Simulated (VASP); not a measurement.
**Cd2TeO: single point with PBE**

The system is Cd2TeO.

```
CELL_PARAMETERS angstrom
4.20513 0.00000 0.00000
0.00000 4.20513 0.00000
0.00000 0.00000 5.40071
ATOMIC_POSITIONS crystal
O 0.00000 0.00000 0.00000
Cd 0.00000 0.50000 0.83989
Cd 0.50000 0.00000 0.16011
Te 0.50000 0.50000 0.50000
```

* Program: VASP 6.6.1
* Task: single point
* Functional: PBE
* Potentials or basis: VASP PAW PBE potentials, release 64 (O, Cd, Te)
* Cutoff: 600 eV
* k mesh: 4 × 4 × 4
* Occupations: fermi-dirac, width 0.05 eV
* Spin: no spin polarisation

The pressure is 2.5 GPa. The largest force is 0.110 eV/Å and the band gap on the k mesh is zero (bands 18 and 19 overlap by 0.16 eV).

Forces on the atoms (eV/Å):
```
O    0.000  0.000  0.000
Cd   0.000  0.000 -0.110
Cd   0.000  0.000  0.110
Te   0.000  0.000  0.000
```

Stress tensor (GPa, compression positive):
```
2.64 0.00 0.00
0.00 2.64 0.00
0.00 0.00 2.09
```

Levels at points of the mesh, in eV from the Fermi level:
| k point | band 15 | band 16 | band 17 | band 18 | band 19 | band 20 | band 21 | band 22 |
| --- | --- | --- | --- | --- | --- | --- | --- | --- |
| (0.00, 0.00, 0.00) | -2.96 | -1.08 | -0.73 | -0.21 | -0.21 | 3.46 | 3.84 | 7.10 |
| (0.50, 0.00, 0.00) | -2.46 | -2.23 | -2.08 | -0.23 | 2.29 | 2.60 | 4.37 | 4.86 |
| (0.50, 0.50, 0.00) | -2.44 | -1.86 | -1.86 | -1.44 | 1.85 | 3.11 | 4.00 | 4.00 |
| (0.00, 0.00, 0.50) | -2.73 | -1.99 | -0.33 | -0.33 | 2.52 | 3.40 | 4.23 | 4.83 |
| (0.50, 0.00, 0.50) | -2.45 | -1.25 | -1.20 | -0.06 | 0.37 | 3.94 | 4.93 | 5.80 |
| (0.50, 0.50, 0.50) | -3.05 | -2.55 | -2.47 | -2.47 | 3.24 | 3.24 | 4.43 | 5.95 |

Wall time 86 s on 1 thread of Intel Xeon 8481C, with other jobs on the host, peak memory 0.26 GiB.

Caveat: the k points lie up to 0.37 Å⁻¹ apart; semilocal functionals underestimate gaps, and a narrow one can read as zero; spin-orbit coupling is left out, which moves the levels of the heavy elements.
